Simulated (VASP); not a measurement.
# Mn (P6_3/mmc) in VASP: notebook

Mn is run at these levels: PBEsol; tasks: single point.

Program: VASP 6.6.1. These are calculated values, not measurements. Logs are shortened: lines on timing, memory, paths and dates and some standing lists are left out, and cuts for length are marked.

## Step 1: The cell of the first run

It takes space group P6_3/mmc (No. 194, hexagonal). Conventional cell: a = 2.558 Å, b = 2.558 Å, c = 4.026 Å, α = 90.00°, β = 90.00°, γ = 120.00°. Mn (site symmetry -6m2) has 12 Mn at 2.50 to 2.56 Å within 3.3 Å.

## Step 2: Single point, PBEsol (strain +0.030 along x and y, +0.000 along z)

Input file INCAR:

```
PREC = Accurate
ENCUT = 520
EDIFF = 1E-6
ISMEAR = 0
SIGMA = 0.15
LREAL = F
LASPH = T
NELM = 60
ALGO = Fast
ISIF = 2
LWAVE = F
LCHARG = F
GGA = PS
NBANDS = 20
```

Input file KPOINTS:

```
regular mesh
0
Gamma
  21 21 12
```

Input file POSCAR:

```
Mn
1.0
    2.5581551436      0.0000000000      0.0000000000
   -1.2790775718      2.2154273412      0.0000000000
    0.0000000000      0.0000000000      4.0261950000
Mn
2
Direct
    0.6666666667      0.3333333333      0.7500000000
    0.3333333333      0.6666666667      0.2500000000
```

Potentials or basis: VASP PAW PBE potentials, release 64 (Mn_pv).

Launch:

```sh
cat potpaw_PBE.64/Mn_pv/POTCAR > POTCAR
mpirun -np 1 vasp_std > vasp.out
```

OUTCAR:

```text
PREC = Accurate
   ENCUT = 520
   EDIFF = 1E-6
   ISMEAR = 0
   LREAL = F
   LASPH = T
   NELM = 60
   ISIF = 2
   GGA = PS

 ion  position               nearest neighbor table
   1  0.667  0.333  0.750-   2 2.50   2 2.50   2 2.50   2 2.50   2 2.50   2 2.50
   2  0.333  0.667  0.250-   1 2.50   1 2.50   1 2.50   1 2.50   1 2.50   1 2.50

  LATTYP: Found a hexagonal cell.
 ALAT       =     2.5581551436
 C/A-ratio  =     1.5738666242

  Lattice vectors:

 A1 = (   2.5581551436,   0.0000000000,   0.0000000000)
 A2 = (  -1.2790775718,   2.2154273412,   0.0000000000)
 A3 = (   0.0000000000,   0.0000000000,   4.0261950000)

Analysis of symmetry for initial positions (statically):
=====================================================================
 Subroutine PRICEL returns:
 Original cell was already a primitive cell.

 Routine SETGRP: Setting up the symmetry group for a
 hexagonal supercell.

 Subroutine GETGRP returns: Found 24 space group operations
 (whereof 12 operations were pure point group operations)
 out of a pool of 24 trial point group operations.

The static configuration has the point symmetry D_3d.
 The point group associated with its full space group is D_6h.

Analysis of symmetry for dynamics (positions and initial velocities):
=====================================================================
 Subroutine PRICEL returns:
 Original cell was already a primitive cell.

 Routine SETGRP: Setting up the symmetry group for a
 hexagonal supercell.

 Subroutine GETGRP returns: Found 24 space group operations
 (whereof 12 operations were pure point group operations)
 out of a pool of 24 trial point group operations.

The dynamic configuration has the point symmetry D_3d.
 The point group associated with its full space group is D_6h.

 Subroutine INISYM returns: Found 24 space group operations
 (whereof 12 operations are pure point group operations),
 and found     1 'primitive' translations

----------------------------------------------------------------------------------------

                                     Primitive cell

  volume of cell :      22.8181

  direct lattice vectors                    reciprocal lattice vectors
     2.558155144  0.000000000  0.000000000     0.390906706  0.225690092  0.000000000
    -1.279077572  2.215427341  0.000000000     0.000000000  0.451380184  0.000000000
     0.000000000  0.000000000  4.026195000     0.000000000  0.000000000  0.248373464

  length of vectors
     2.558155144  2.558155144  4.026195000     0.451380184  0.451380184  0.248373464

  position of ions in fractional coordinates (direct lattice)
     0.666666667  0.333333333  0.750000000
     0.333333333  0.666666667  0.250000000

  ion indices of the primitive-cell ions
   primitive index   ion index
                 1           1
                 2           2

----------------------------------------------------------------------------------------

 KPOINTS: regular mesh

Automatic generation of k-mesh.
 Grid dimensions read from file:
 generate k-points for:   21   21   12

 Generating k-lattice:

  Cartesian coordinates                     Fractional coordinates (reciprocal lattice)
     0.018614605  0.010747147  0.000000000     0.047619048  0.000000000  0.000000000
     0.000000000  0.021494294  0.000000000     0.000000000  0.047619048  0.000000000
     0.000000000  0.000000000  0.020697789     0.000000000  0.000000000  0.083333333

  Length of vectors
     0.021494294  0.021494294  0.020697789

  Shift w.r.t. Gamma in fractional coordinates (k-lattice)
     0.000000000  0.000000000  0.000000000

 Subroutine IBZKPT returns following result:
 ===========================================

 Found    336 irreducible k-points:

 Following reciprocal coordinates:
            Coordinates               Weight
  0.000000  0.000000  0.000000      1.000000
  0.047619  0.000000  0.000000      6.000000
  0.095238  0.000000  0.000000      6.000000
  0.142857  0.000000  0.000000      6.000000
  0.190476  0.000000  0.000000      6.000000
  0.238095  0.000000  0.000000      6.000000
[... 16 lines left out ...]
  0.142857  0.095238  0.000000     12.000000
  0.190476  0.095238  0.000000     12.000000
 [... further k-points ...]
   k-points           NKPTS =    336   k-points in BZ     NKDIM =    336   number of bands    NBANDS=     20
   number of dos      NEDOS =    301   number of ions     NIONS =      2
   total plane-waves  NPLWV =  12000
   dimension x,y,z NGX =    20 NGY =   20 NGZ =   30
   dimension x,y,z NGXF=    40 NGYF=   40 NGZF=   60
   ions per type =               2
   NGX,Y,Z   is equivalent  to a cutoff of  13.00, 13.00, 12.39 a.u.
   NGXF,Y,Z  is equivalent  to a cutoff of  25.99, 25.99, 24.77 a.u.
 SYSTEM =  unknown system
   PREC   = accura    normal or accurate (medium, high low for compatibility)
   ISTART =      0    job   : 0-new  1-cont  2-samecut
   ICHARG =      2    charge: 1-file 2-atom 10-const
   ISPIN  =      1    spin polarized calculation?
   LNONCOLLINEAR =      F non collinear calculations
   LSORBIT =      F    spin-orbit coupling
   LASPH  =      T    aspherical Exc in radial PAW
   ENCUT  =  520.0 eV  38.22 Ry    6.18 a.u.   4.76  4.76  7.49*2*pi/ulx,y,z
   NELM   =     60;   NELMIN=  2; NELMDL= -5     # of ELM steps
   EDIFF  = 0.1E-05   stopping-criterion for ELM
   LREAL  =      F    real-space projection
   EDIFFG = 0.1E-04   stopping-criterion for IOM
   NSW    =      0    number of steps for IOM
   IBRION =     -1    ionic relax: 0-MD 1-quasi-New 2-CG
   NFREE  =      0    steps in history (QN), initial steepest desc. (CG)
   ISIF   =      2    stress and relaxation
   ISYM   =      2    0-nonsym 1-usesym 2-fastsym
   POTIM  = 0.5000    time-step for ionic-motion
   TEBEG  =    0.0;   TEEND  =   0.0 temperature during run
   PSTRESS=    0.0 pullay stress
   NELECT =      26.0000    total number of electrons
   NUPDOWN=      -1.0000    fix difference up-down
   EMIN   =  10.00;   EMAX   =-10.00  energy-range for DOS
   EFERMI =   0.00;   METHOD = LEGACY
   ISMEAR =     0;   SIGMA  =   0.15  broadening in eV -4-tet -1-fermi 0-gaus
   EFERMI_NEDOS =   21; number of points for ismear=-14 and -15
   IALGO  =     68    algorithm
   IMIX   =      4    mixing-type and parameters
     AMIX     =   0.40;   BMIX     =  1.00
     AMIX_MAG =   1.60;   BMIX_MAG =  1.00
  volume/ion in A,a.u.               =      11.41        76.99
  Fermi-wavevector in a.u.,A,eV,Ry     =   1.709909  3.231259 39.780540  2.923787
  Thomas-Fermi vector in A             =   2.788305
   LORBIT       =      0    0 simple, 1 ext, 2 COOP (PROOUT), +10 PAW based schemes
   GGA     = PS    functional components
   LHFCALC =     F    Hartree Fock is set to
   AEXX    =    0.0000 exact exchange contribution
   IVDW    =     0    specifies the selected vdW correction
   LEPSILON=     F    determine dielectric tensor
   LRPA    =     F    only Hartree local field effects (RPA)
 non-spin polarized calculation
 RMM-DIIS sequential band-by-band and
 Gauss-broadening in eV      SIGMA  =   0.15
  energy-cutoff  :      520.00
  volume of cell :       22.82
 maximum number of plane-waves:       638
 NGX is ok and might be reduce to    20
   NGX =  9   NGY =  9   NGZ = 15

 number of electron      26.0000008 magnetization

 Free energy of the ion-electron system (eV)
  ---------------------------------------------------
  ext. energy  EPLUGINS =         0.00000000
  ---------------------------------------------------
  free energy    TOTEN  =       -19.23736564 eV

  energy without entropy =      -19.20128940  energy(sigma->0) =      -19.21932752

 E-fermi :   9.3679     XC(G=0): -13.8238

 val. band max:        9.3662752011   @ k =   0.4762   0.0476   0.5000
 cond. band min:       9.3684602277   @ k =   0.1429   0.0952   0.0833
 fundamental gap:      0.0021850266
 Fermi energy:         9.3678860318

 k-point     1 :       0.0000    0.0000    0.0000
  band No.  band energies     occupation
      1     -38.6480      2.00000
      2     -38.1280      2.00000
      3     -38.1280      2.00000
      4     -38.0258      2.00000
      5     -38.0258      2.00000
      6     -37.9632      2.00000
[... 12 lines left out ...]
     19      18.3769      0.00000
     20      29.3946      0.00000

 k-point     2 :       0.0476    0.0000    0.0000
  band No.  band energies     occupation
      1     -38.6432      2.00000
      2     -38.1374      2.00000
      3     -38.1312      2.00000
      4     -38.0357      2.00000
      5     -38.0271      2.00000
      6     -37.9653      2.00000
[... 12 lines left out ...]
     19      18.3778      0.00000
     20      29.2214      0.00000

 k-point     3 :       0.0952    0.0000    0.0000
  band No.  band energies     occupation
      1     -38.6292      2.00000
      2     -38.1648      2.00000
      3     -38.1406      2.00000
      4     -38.0644      2.00000
      5     -38.0309      2.00000
      6     -37.9718      2.00000
[... 12 lines left out ...]
     19      18.3823      0.00000
     20      28.4659      0.00000

 k-point     4 :       0.1429    0.0000    0.0000
  band No.  band energies     occupation
      1     -38.6065      2.00000
      2     -38.2080      2.00000
      3     -38.1549      2.00000
      4     -38.1089      2.00000
      5     -38.0370      2.00000
      6     -37.9825      2.00000
[... 12 lines left out ...]
     19      18.3949      0.00000
     20      26.9676      0.00000

 k-point     5 :       0.1905    0.0000    0.0000
  band No.  band energies     occupation
      1     -38.5763      2.00000
      2     -38.2633      2.00000
      3     -38.1728      2.00000
      4     -38.1646      2.00000
      5     -38.0453      2.00000
      6     -37.9975      2.00000
[... 12 lines left out ...]
     19      18.4198      0.00000
     20      25.1765      0.00000

 k-point     6 :       0.2381    0.0000    0.0000
  band No.  band energies     occupation
      1     -38.5400      2.00000
      2     -38.3260      2.00000
      3     -38.2262      2.00000
      4     -38.1924      2.00000
      5     -38.0549      2.00000
      6     -38.0166      2.00000
[... 12 lines left out ...]
     19      18.4507      0.00000
     20      23.3750      0.00000

 k-point     7 :       0.2857    0.0000    0.0000
  band No.  band energies     occupation
      1     -38.4995      2.00000
      2     -38.3906      2.00000
      3     -38.2880      2.00000
      4     -38.2121      2.00000
      5     -38.0651      2.00000
      6     -38.0396      2.00000
[... 12 lines left out ...]
     19      18.4255      0.00000
     20      21.7381      0.00000
[... 277 lines left out ...]
 k-point    20 :       0.4286    0.0476    0.0000
  band No.  band energies     occupation
      1     -38.5485      2.00000
      2     -38.4336      2.00000
      3     -38.3658      2.00000
      4     -38.2643      2.00000
      5     -38.1292      2.00000
      6     -38.0977      2.00000
[... 12 lines left out ...]
     19      20.1282      0.00000
     20      20.8438      0.00000

 k-point    21 :       0.4762    0.0476    0.0000
  band No.  band energies     occupation
      1     -38.5582      2.00000
      2     -38.4419      2.00000
      3     -38.3544      2.00000
      4     -38.2674      2.00000
      5     -38.1379      2.00000
      6     -38.0993      2.00000
[... 12 lines left out ...]
     19      20.5823      0.00000
     20      21.0434      0.00000

 k-point    22 :       0.0952    0.0952    0.0000
  band No.  band energies     occupation
      1     -38.5933      2.00000
      2     -38.2238      2.00000
      3     -38.1833      2.00000
      4     -38.1160      2.00000
      5     -38.0466      2.00000
      6     -37.9889      2.00000
[... 12 lines left out ...]
     19      18.4095      0.00000
     20      26.7356      0.00000

 k-point    23 :       0.1429    0.0952    0.0000
  band No.  band energies     occupation
      1     -38.5637      2.00000
      2     -38.2704      2.00000
      3     -38.2250      2.00000
      4     -38.1462      2.00000
      5     -38.0590      2.00000
      6     -38.0039      2.00000
[... 12 lines left out ...]
     19      18.4492      0.00000
     20      25.2082      0.00000

 k-point    24 :       0.1905    0.0952    0.0000
  band No.  band energies     occupation
      1     -38.5282      2.00000
      2     -38.3270      2.00000
      3     -38.2707      2.00000
      4     -38.1776      2.00000
      5     -38.0721      2.00000
      6     -38.0231      2.00000
[... 12 lines left out ...]
     19      18.5082      0.00000
     20      23.4403      0.00000

 [... further k-points ...]
[... 5 lines left out ...]
  --------------------------------------------------------------------------------------
  -------------------------------------------------------------------------------------
  Total       -3.8303893     -3.8303893     -2.8773311     -0.0000000      0.0000000      0.0000000
  in kB     -268.9517048   -268.9517048   -202.0324981     -0.0000000      0.0000000      0.0000000
  external PRESSURE =    -246.6453026 kB  Pullay stress =       0.0000000 kB

 VOLUME and BASIS-vectors are now :
 -----------------------------------------------------------------------------
  energy-cutoff  :      520.00
  volume of cell :       22.82
      direct lattice vectors                 reciprocal lattice vectors
     2.558155144  0.000000000  0.000000000     0.390906706  0.225690092  0.000000000
    -1.279077572  2.215427341  0.000000000     0.000000000  0.451380184  0.000000000
     0.000000000  0.000000000  4.026195000     0.000000000  0.000000000  0.248373464

 POSITION                                       TOTAL-FORCE (eV/Angst)
 -----------------------------------------------------------------------------------
      1.27908      0.73848      3.01965        -0.000000      0.000000      0.000000
     -0.00000      1.47695      1.00655         0.000000      0.000000      0.000000
 -----------------------------------------------------------------------------------
    total drift:                               -0.000000      0.000000     -0.000000

  FREE ENERGIE OF THE ION-ELECTRON SYSTEM (eV)
  ---------------------------------------------------
  free  energy   TOTEN  =       -19.2373656356 eV

  energy  without entropy=      -19.2012893967  energy(sigma->0) =      -19.21932752
```

Wall time 59 s (1 thread of Intel Xeon 6975P-C (Granite Rapids), shared host); peak memory 0.22 GiB.

What came out:

* Free energy: -19.2374 eV
* Pressure: -24.7 GPa
* Band gap on the k mesh: zero (band 13 reaches 10.28 eV, above the bottom of band 14 at 8.38 eV)

Caveat: the cell differs from its parent crystal (strain +0.030 along x and y, +0.000 along z); the PAW data sets were made with another functional, which shifts forces and pressure a little; the run has no spin polarisation. Spin polarisation is off, so any magnetic state and its effect on volume and gap are missing.

[end of part 1 of 2]
